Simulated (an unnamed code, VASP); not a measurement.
# Hg: VASP beside the unnamed code

INCAR

```
SYSTEM = Hg
  ALGO = Normal
  EDIFF = 1E-8
  ENCUT = 520
  ISIF = 2
  ISMEAR = -1
  LASPH = .TRUE.
  LCHARG = .FALSE.
  LEFG = .TRUE.
  LREAL = .FALSE.
  LWAVE = .FALSE.
  NBANDS = 12
  NELM = 80
  PREC = Accurate
  SIGMA = 0.03
```

Contents of KPOINTS:

```
k-points
0
G
  12 12 12
  0 0 0
```

File POSCAR:

```
Hg
1.0
    1.7242144574      0.9954756811      2.2265283723
   -1.7242144574      0.9954756811      2.2265283723
    0.0000000000     -1.9909513622      2.2265283723
Hg
1
Direct
    0.0000000000      0.0000000000      0.0000000000
```

Input for the unnamed code:

```yaml
crystal:
  lattice:
    - [1.7242144574, 0.9954756811, 2.2265283723]
    - [-1.7242144574, 0.9954756811, 2.2265283723]
    - [0.0, -1.9909513622, 2.2265283723]
  atoms:
    - { symbol: Hg, position: [0.0, 0.0, 0.0] }
kpoints:
  mp_grid: { grid: [12, 12, 12] }
scf:
  occupations: { method: fermi_dirac, width: 0.03 }
hamiltonian:
  xc: lda
  pseudopotentials: { kind: all_electron, datasets: crystal }
output:
  forces: true
  stress: true
  eigenvalues: true
  efg: { contact_densities: true }
```

Change from the starting cell: volume scaled by 0.99, crystal datasets.

Alike in both runs: task electric field gradients; functional LDA; k mesh 12 × 12 × 12; occupations fermi-dirac, width 0.03 eV; no spin polarisation.

|  | VASP | unnamed code |
| --- | --- | --- |
| version | VASP 6.6.1 | unnamed code |
| potentials or method | VASP PAW LDA potentials, release 64 (Hg), cutoff 520 eV | all-electron PAW with datasets made for the crystal, scalar-relativistic |

```csv
,VASP,unnamed code,unnamed code less VASP
pressure (GPa),-0.6,-1.2,-0.56
"traceless stress, the component that is largest in VASP (GPa)",-0.39,-0.74,-0.354
size of Vzz on the site where it differs most (V/Å²),152.5,121.0,-31.53
```

LDA's correlation is that of Perdew and Zunger in VASP and of Perdew and Wang (1992) in the unnamed code. The unnamed code ran all-electron here, and VASP with PAW potentials.

Spin-orbit coupling is off throughout.

How long it took:

|  | VASP | unnamed code |
| --- | --- | --- |
| wall time | not given | 5.7 s |
| run on | 1 core | 1 thread |
| processor | AMD EPYC 9R45 (Zen 5) | Intel Xeon Platinum 8488C (Sapphire Rapids) |
| launch command | `mpirun -np 1 vasp_std > vasp.out` | `dft run input.yaml --threads 1 --pin off --max-ram 3072MiB --backend cpu --events-out ev --progress --plain --runs-dir out` |

Each run was timed once on a host shared with other jobs, which can slow it. A run may also have computed things that aren't shown. The unnamed code was a development build. These times show the scale of the cost.
